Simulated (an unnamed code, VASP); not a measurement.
# WSe2: VASP beside the unnamed code

```
W Se
1.0
     3.24739    0.00000    0.00000
    -1.62369    2.81232    0.00000
     0.00000    0.00000   16.66031
W Se
1 2
Direct
  0.00000 0.00000 0.00000
  0.33333 0.66667 0.09993
  0.33333 0.66667 0.90007
```

Alike in both runs: task single point; functional LDA; k mesh 9 × 9 × 2; occupations gaussian, width 0.05 eV; no spin polarisation.

|  | VASP | unnamed code |
| --- | --- | --- |
| version | VASP 6.6.1 | unnamed code |
| potentials or method | VASP PAW LDA potentials, release 64 (W_sv, Se), cutoff 520 eV | scalar-relativistic, plane waves, PAW |
| valence electrons in the cell | 26 | 46 |

|  | VASP | unnamed code | unnamed code less VASP |
| --- | --- | --- | --- |
| gap on the k mesh at the Fermi level (eV) | 1.75 | 1.75 | -0.003 |
| least direct gap on the mesh (eV) | 1.75 | 1.75 | -0.003 |
| rms of the force components (eV/Å) | 0.049 | 0.000 | -0.0492 |

LDA's correlation is that of Perdew and Zunger in VASP and of Perdew and Wang (1992) in the unnamed code. Atom by atom the forces differ by 0.049 eV/Å (rms over components). VASP's potentials hold 26 valence electrons a cell and the unnamed code's 46, so a difference there can come from the potentials and not from the codes.

Neither program's run includes spin-orbit coupling.

How long it took:

- unnamed code: 18 s of wall time on 1 thread of an Arm Neoverse N1, started by `dft run input.yaml --threads 1 --pin off --max-ram 2048MiB --backend cpu --events-out ev --progress --plain --runs-dir out`.

Each run was timed once on a host shared with other jobs, which can slow it. A time includes anything else that the run computed. The unnamed code was a development build.
